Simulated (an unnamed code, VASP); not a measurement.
# One calculation of ZrS, two programs

```
Zr S
1.0
     0.00000    2.67806    2.46273
     2.60934    0.00000    2.46273
     2.60934    2.67806    0.00000
Zr S
1 1
Direct
  0.00000 0.00000 0.00000
  0.50000 0.50000 0.50000
```

Change from the starting cell: strain +e along x and -e along y -0.0133, strain +e along z and -e/2 along x and y -0.0467.

Alike in both runs: task single point; functional PBEsol; k mesh 16 × 16 × 16; occupations gaussian, width 0.15 eV; no spin polarisation.

```csv
,VASP,unnamed code
version,VASP 6.6.1,unnamed code
potentials or method,"VASP PAW PBE potentials, release 64 (Zr_sv, S)","scalar-relativistic, plane waves, PAW"
plane-wave cutoff (eV),520,420
valence electrons in the cell,18,18
```

|  | VASP | unnamed code | unnamed code less VASP |
| --- | --- | --- | --- |
| gap on the k mesh at the Fermi level (eV) | none | none | - |
| pressure (GPa) | 2.7 | 2.6 | -0.17 |
| traceless stress, the component that is largest in VASP (GPa) | 16.70 | 16.60 | -0.095 |

VASP's potentials were made for PBE, not for PBEsol, and the unnamed code warns of the same on its side. A gap of «none» marks a metal or a gap that the smearing closes. The functional is the same, so the differences come from potentials, cutoffs and numerics.

Cost of the runs:

|  | VASP | unnamed code |
| --- | --- | --- |
| wall time | not given | 33 s |
| run on | 1 core | 1 thread |
| processor | Intel Xeon 6975P-C (Granite Rapids) | Arm Neoverse N1 |
| launch command | `mpirun -np 1 vasp_std > vasp.out` | `dft run input.yaml --threads 1 --pin off --max-ram 2048MiB --backend cpu --events-out ev --progress --plain --runs-dir out` |

Each run was timed once on a host shared with other jobs, which can slow it. A time includes anything else that the run computed. The unnamed code was a development build. These times show the scale of the cost.
